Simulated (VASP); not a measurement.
# GaP (Imm2) in VASP: G0W0 quasiparticle levels with PBEsol

Aim: the G0W0 quasiparticle levels of GaP with PBEsol.

Everything below comes from runs of VASP 6.6.1. Logs are shortened: lines on timing, memory, paths and dates and some standing lists are left out, and cuts for length are marked.

**1. The cell of the first run**

It takes space group Imm2 (No. 44, orthorhombic). Conventional cell: a = 3.807 Å, b = 3.868 Å, c = 5.384 Å, α = 90.00°, β = 90.00°, γ = 90.00°. Within 3.1 Å of Ga (site symmetry mm2) lie 4 P at 2.34 to 2.35 Å. P (site symmetry mm2) has 4 Ga at 2.34 to 2.35 Å within 3.1 Å.

**2. G0W0 quasiparticle levels, PBEsol**

The input, POSCAR:

```
GaP
1.0
    0.0213802779      2.7136230507      2.6922427728
    2.7136230507      0.0213802779      2.6922427728
    2.7350033286      2.7350033286      0.0000000000
Ga P
1 1
Direct
    0.0011923178      0.0011923178     -0.0011923178
    0.2488076822      0.2488076822      0.2511923178
```

The input, INCAR.step1:

```
PREC = Accurate
ENCUT = 500
EDIFF = 1E-8
ISMEAR = 0
SIGMA = 0.01
LREAL = False
LASPH = True
NELM = 60
ALGO = Normal
LWAVE = True
LCHARG = False
GGA = PS
```

The input, INCAR.step2:

```
PREC = Accurate
ENCUT = 500
EDIFF = 1E-8
ISMEAR = 0
SIGMA = 0.01
LREAL = False
LASPH = True
NELM = 1
ALGO = Exact
LWAVE = True
LCHARG = False
GGA = PS
NBANDS = 99
LOPTICS = True
ISTART = 1
```

The input, INCAR.step3:

```
PREC = Accurate
ENCUT = 500
EDIFF = 1E-8
ISMEAR = 0
SIGMA = 0.01
LREAL = False
LASPH = True
ALGO = EVGW0
LWAVE = False
LCHARG = False
GGA = PS
NELMGW = 1
NBANDS = 99
ENCUTGW = 100.0
NOMEGA = 48
PRECFOCK = Fast
ISTART = 1
NBANDSGW = 17
```

The input, KPOINTS:

```
regular mesh
0
Gamma
  4 4 4
```

Potentials or basis: VASP PAW PBE potentials, release 64 (Ga_d_GW, P_GW).

Command:

```sh
> cat potpaw_PBE.64/Ga_d_GW/POTCAR potpaw_PBE.64/P_GW/POTCAR > POTCAR
> cp INCAR.step1 INCAR
> mpirun -np 1 vasp_std > vasp.out
> cp INCAR.step2 INCAR
> mpirun -np 1 vasp_std > vasp.out
> cp INCAR.step3 INCAR
> mpirun -np 1 vasp_std > vasp.out
```

OUTCAR:

```text
PREC = Accurate
   ENCUT = 500
   EDIFF = 1E-8
   ISMEAR = 0
   LREAL = False
   LASPH = True
   GGA = PS
   NELMGW = 1
   ENCUTGW = 100.0
   PRECFOCK = Fast
   ISTART = 1

 ion  position               nearest neighbor table
   1  0.001  0.001  0.999-   2 2.34   2 2.34   2 2.35   2 2.35
   2  0.249  0.249  0.251-   1 2.34   1 2.34   1 2.35   1 2.35

  LATTYP: Found a body centered orthorhombic cell.
 ALAT       =     3.8074062425
 B/A-ratio  =     1.0158828751
 C/A-ratio  =     1.4142135624

  Lattice vectors:

 A1 = (   2.7136230507,   0.0213802779,  -2.6922427728)
 A2 = (  -2.7136230507,  -0.0213802779,  -2.6922427728)
 A3 = (   0.0213802779,   2.7136230507,   2.6922427728)

Analysis of symmetry for initial positions (statically):
=====================================================================
 Subroutine PRICEL returns:
 Original cell was already a primitive cell.

 Routine SETGRP: Setting up the symmetry group for a
 body centered orthorhombic supercell.

 Subroutine GETGRP returns: Found  4 space group operations
 (whereof  4 operations were pure point group operations)
 out of a pool of  8 trial point group operations.

The static configuration has the point symmetry C_2v.

Analysis of symmetry for dynamics (positions and initial velocities):
=====================================================================
 Subroutine PRICEL returns:
 Original cell was already a primitive cell.

 Routine SETGRP: Setting up the symmetry group for a
 body centered orthorhombic supercell.

 Subroutine GETGRP returns: Found  4 space group operations
 (whereof  4 operations were pure point group operations)
 out of a pool of  8 trial point group operations.

The dynamic configuration has the point symmetry C_2v.

 Subroutine INISYM returns: Found  4 space group operations
 (whereof  4 operations are pure point group operations),
 and found     1 'primitive' translations

----------------------------------------------------------------------------------------

                                     Primitive cell

  volume of cell :      39.6475

  direct lattice vectors                    reciprocal lattice vectors
     0.021380278  2.713623051  2.692242773    -0.185718764  0.185718764  0.185718764
     2.713623051  0.021380278  2.692242773     0.185718764 -0.185718764  0.185718764
     2.735003329  2.735003329  0.000000000     0.182815134  0.182815134 -0.185718764

  length of vectors
     3.822614070  3.822614070  3.867878800     0.321674335  0.321674335  0.318330341

  position of ions in fractional coordinates (direct lattice)
     0.001192318  0.001192318  0.998807682
     0.248807682  0.248807682  0.251192318

  ion indices of the primitive-cell ions
   primitive index   ion index
                 1           1
                 2           2

----------------------------------------------------------------------------------------

 KPOINTS: regular mesh

Automatic generation of k-mesh.
 Grid dimensions read from file:
 generate k-points for:    4    4    4

 Generating k-lattice:

  Cartesian coordinates                     Fractional coordinates (reciprocal lattice)
    -0.046429691  0.046429691  0.046429691     0.250000000  0.000000000  0.000000000
     0.046429691 -0.046429691  0.046429691     0.000000000  0.250000000  0.000000000
     0.045703783  0.045703783 -0.046429691     0.000000000  0.000000000  0.250000000

  Length of vectors
     0.080418584  0.080418584  0.079582585

  Shift w.r.t. Gamma in fractional coordinates (k-lattice)
     0.000000000  0.000000000  0.000000000

 Subroutine IBZKPT returns following result:
 ===========================================

 Found     18 irreducible k-points:

 Following reciprocal coordinates:
            Coordinates               Weight
  0.000000  0.000000  0.000000      1.000000
  0.250000 -0.000000  0.000000      4.000000
  0.500000 -0.000000  0.000000      2.000000
  0.250000  0.250000  0.000000      2.000000
  0.500000  0.250000  0.000000      4.000000
 -0.250000  0.250000  0.000000      2.000000
[... 10 lines left out ...]
  0.250000  0.250000  0.500000      2.000000
 -0.250000  0.250000  0.500000      2.000000
   k-points           NKPTS =     18   k-points in BZ     NKDIM =     64   number of bands    NBANDS=     99
   number of dos      NEDOS =    301   number of ions     NIONS =      2
   total plane-waves  NPLWV =  21952
   dimension x,y,z NGX =    28 NGY =   28 NGZ =   28
   dimension x,y,z NGXF=    56 NGYF=   56 NGZF=   56
   ions per type =               1   1
   NGX,Y,Z   is equivalent  to a cutoff of  12.18, 12.18, 12.03 a.u.
   NGXF,Y,Z  is equivalent  to a cutoff of  24.35, 24.35, 24.07 a.u.
 SYSTEM =  unknown system
   PREC   = accura    normal or accurate (medium, high low for compatibility)
   ISTART =      1    job   : 0-new  1-cont  2-samecut
   ICHARG =      0    charge: 1-file 2-atom 10-const
   ISPIN  =      1    spin polarized calculation?
   LNONCOLLINEAR =      F non collinear calculations
   LSORBIT =      F    spin-orbit coupling
   LASPH  =      T    aspherical Exc in radial PAW
   ENCUT  =  500.0 eV  36.75 Ry    6.06 a.u.   6.97  6.97  7.05*2*pi/ulx,y,z
   NELM   =     60;   NELMIN=  2; NELMDL=  0     # of ELM steps
   EDIFF  = 0.1E-07   stopping-criterion for ELM
   LREAL  =      F    real-space projection
   EDIFFG = 0.1E-06   stopping-criterion for IOM
   NSW    =      0    number of steps for IOM
   IBRION =     -1    ionic relax: 0-MD 1-quasi-New 2-CG
   NFREE  =      0    steps in history (QN), initial steepest desc. (CG)
   ISIF   =      0    stress and relaxation
   ISYM   =      3    0-nonsym 1-usesym 2-fastsym
   POTIM  = 0.5000    time-step for ionic-motion
   TEBEG  =    0.0;   TEEND  =   0.0 temperature during run
   PSTRESS=    0.0 pullay stress
   NELECT =      18.0000    total number of electrons
   NUPDOWN=      -1.0000    fix difference up-down
   EMIN   =  10.00;   EMAX   =-10.00  energy-range for DOS
   EFERMI =   0.00;   METHOD = LEGACY
   ISMEAR =     0;   SIGMA  =   0.01  broadening in eV -4-tet -1-fermi 0-gaus
   EFERMI_NEDOS =   21; number of points for ismear=-14 and -15
   IALGO  =     38    algorithm
   IMIX   =      4    mixing-type and parameters
     AMIX     =   0.40;   BMIX     =  1.00
     AMIX_MAG =   1.60;   BMIX_MAG =  1.00
  volume/ion in A,a.u.               =      19.82       133.78
  Fermi-wavevector in a.u.,A,eV,Ry     =   1.258231  2.377711 21.539984  1.583144
  Thomas-Fermi vector in A             =   2.391850
   LORBIT       =      0    0 simple, 1 ext, 2 COOP (PROOUT), +10 PAW based schemes
   GGA     = PS    functional components
   LHFCALC =     T    Hartree Fock is set to
   PRECFOCK=fast      Normal, Fast or Accurate (Low or Medium for compatibility)
   ENCUT4O =  -1.0   cutoff for four orbital integrals eV
   NKREDX  =     1    reduce k-point grid by
   NKREDY  =     1    reduce k-point grid by
   NKREDZ  =     1    reduce k-point grid by
   AEXX    =    1.0000 exact exchange contribution
   HFSCREEN=    0.0000 screening length (either q_TF or 0.3 A-1)
   HFSCREENC=   0.0000 screening length for correlation (either q_TF or 0.3 A-1)
   ENCUTFOCK=  -1.0 apply spherical cutoff to Coloumb kernel
   IVDW    =     0    specifies the selected vdW correction
   LEPSILON=     F    determine dielectric tensor
   LRPA    =     F    only Hartree local field effects (RPA)
   LRPAFORCE           =     F    calculate RPA forces
   ENCUTGW             = 100.0    cutoff for response function in eV
   ENCUTGWSOFT         =  80.0    soft cutoff for Coulomb kernel in GW response function in eV
   ENCUTLF             =  -1.0    cutoff for local field effects
   NELMGW              =     1    number of iterations in solving QP/BSE equation
   NELMHF              =     1    number of iterations in the inner HF iteration
   NKREDLFX            =     1    NKREDLFY  =   1   NKREDLFZ  =   1
 non-spin polarized calculation
 Gauss-broadening in eV      SIGMA  =   0.01
  energy-cutoff  :      500.00
  volume of cell :       39.65
 maximum number of plane-waves:      1016
  NGX = 16; NGY = 16; NGZ = 16
   NGX = 13   NGY = 13   NGZ = 15
 maximum number of plane-waves:       100
 NGX is ok and might be reduce to    14

 QP shifts <psi_nk| G(iteration)W_0 |psi_nk>: iteration 1
 for sc-GW calculations column KS-energies equals QP-energies in previous step
 and V_xc(KS)=  KS-energies - (<T + V_ion + V_H > + <T+V_H+V_ion>^1  + <V_x>^1)

 k-point   1 :       0.0000    0.0000    0.0000
  band No.  KS-energies  QP-energies   sigma(KS)   V_xc(KS)     V^pw_x(r,r')   Z            occupation Imag(sigma)

      1     -10.0990     -12.8273     -25.5953     -21.6390     -34.9574       0.6896       2.0000       0.2425
      2     -10.0990     -12.8273     -25.5953     -21.6390     -34.9574       0.6896       2.0000       0.2425
      3     -10.0990     -12.8273     -25.5953     -21.6390     -34.9574       0.6896       2.0000       0.2425
      4      -9.9936     -12.7646     -25.7710     -21.7685     -35.1031       0.6923       2.0000       0.2065
      5      -9.9936     -12.7646     -25.7710     -21.7685     -35.1031       0.6923       2.0000       0.2065
      6      -8.1633      -8.5592     -12.0462     -11.4367     -18.7070       0.6496       2.0000       1.0721
[... 9 lines left out ...]
     16      14.2941      14.6733     -10.5020     -11.0086      -5.0532       0.7486       0.0000      -0.2659
     17      16.7518      16.8080      -8.4586      -8.5329      -2.4798       0.7567       0.0000      -0.5347

 k-point   2 :       0.2500   -0.0000    0.0000
  band No.  KS-energies  QP-energies   sigma(KS)   V_xc(KS)     V^pw_x(r,r')   Z            occupation Imag(sigma)

      1     -10.1483     -12.8060     -25.2540     -21.3893     -34.5855       0.6877       2.0000       0.2675
      2     -10.0830     -12.8172     -25.6290     -21.6675     -34.9929       0.6902       2.0000       0.2406
      3     -10.0830     -12.8172     -25.6290     -21.6675     -34.9929       0.6902       2.0000       0.2406
      4      -9.9924     -12.7647     -25.7718     -21.7706     -35.1077       0.6929       2.0000       0.2066
      5      -9.9924     -12.7647     -25.7718     -21.7706     -35.1077       0.6929       2.0000       0.2066
      6      -7.3489      -7.8077     -12.4981     -11.8225     -18.9284       0.6792       2.0000       0.9898
[... 9 lines left out ...]
     16      14.2431      14.3648      -8.1321      -8.2918      -2.5316       0.7621       0.0000      -0.3419
     17      17.6646      17.9426      -9.1965      -9.5681      -3.0543       0.7479       0.0000      -0.5715

 k-point   3 :       0.5000   -0.0000    0.0000
  band No.  KS-energies  QP-energies   sigma(KS)   V_xc(KS)     V^pw_x(r,r')   Z            occupation Imag(sigma)
[... 295 lines left out ...]
      1     -10.1783     -12.7989     -25.1088     -21.2928     -34.4367       0.6868       2.0000       0.2795
      2     -10.0678     -12.8121     -25.6577     -21.6872     -35.0175       0.6912       2.0000       0.2361
      3     -10.0648     -12.8156     -25.6809     -21.7097     -35.0523       0.6927       2.0000       0.2410
      4      -9.9942     -12.7582     -25.7587     -21.7633     -35.0958       0.6918       2.0000       0.2071
      5      -9.9942     -12.7582     -25.7587     -21.7633     -35.0958       0.6918       2.0000       0.2071
      6      -6.2488      -6.7247     -12.9340     -12.2435     -19.0276       0.6892       2.0000       0.8536
[... 9 lines left out ...]
     16      17.6057      18.0180     -10.6556     -11.2067      -4.1752       0.7480       0.0000      -0.6482
     17      18.1382      18.4021      -9.0002      -9.3501      -2.8492       0.7543       0.0000      -0.5707

 k-point  18 :      -0.2500    0.2500    0.5000
  band No.  KS-energies  QP-energies   sigma(KS)   V_xc(KS)     V^pw_x(r,r')   Z            occupation Imag(sigma)

      1     -10.2033     -12.7986     -25.0570     -21.2578     -34.3890       0.6831       2.0000       0.2839
      2     -10.0582     -12.8177     -25.6972     -21.7194     -35.0623       0.6937       2.0000       0.2350
      3     -10.0359     -12.7913     -25.7087     -21.7348     -35.0772       0.6934       2.0000       0.2338
      4     -10.0094     -12.7733     -25.7313     -21.7396     -35.0676       0.6924       2.0000       0.2113
      5      -9.9856     -12.7585     -25.7778     -21.7795     -35.1196       0.6935       2.0000       0.2052
      6      -4.9583      -5.4370     -13.5796     -12.8962     -19.3742       0.7005       2.0000       0.7067
[... 9 lines left out ...]
     16      18.2092      18.6988     -10.6955     -11.3539      -4.0742       0.7436       0.0000      -0.6664
     17      18.3507      18.6344     -10.0805     -10.4566      -3.7479       0.7542       0.0000      -0.6627
```

Wall time 3.6 min (1 thread of AMD EPYC 9R45 (Zen 5), shared host); peak memory 0.51 GiB.

What came out:

```yaml
Quasiparticle_gap: 1.86 eV
Least_direct_quasiparticle_gap: 2.81 eV
Band_gap_of_the_starting_levels_on_the_mesh: 1.29 eV
Least_direct_gap_of_the_starting_levels_on_the_mesh: 1.85 eV
```

Caveat: the k points lie up to 0.51 Å⁻¹ apart; bands, screening cutoff and mesh are small and nothing is extrapolated, so the quasiparticle values aren't converged.
